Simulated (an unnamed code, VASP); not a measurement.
# One calculation of SiW3, two programs

```
Si W
1.0
    -2.60617    2.60617    2.60617
     2.60617   -2.60617    2.60617
     2.60617    2.60617   -2.60617
Si W
1 3
Direct
  0.00000 0.00000 0.00000
  0.50000 0.50000 0.00000
  0.50000 0.00000 0.50000
  0.00000 0.50000 0.50000
```

Alike in both runs: task single point; functional LDA; k mesh 7 × 7 × 7; no spin polarisation.

```csv
,VASP,unnamed code
version,VASP 6.6.1,unnamed code
potentials or method,"VASP PAW LDA potentials, release 64 (Si, W_sv), cutoff 500 eV","plane waves, PAW"
occupations,"fermi-dirac, width 0.1 eV",fermi-dirac
valence electrons in the cell,46,46
```

```csv
,VASP,unnamed code,unnamed code less VASP
pressure (GPa),-9.4,-10.2,-0.89
```

LDA's correlation is that of Perdew and Zunger in VASP and of Perdew and Wang (1992) in the unnamed code.

Neither program's run includes spin-orbit coupling.
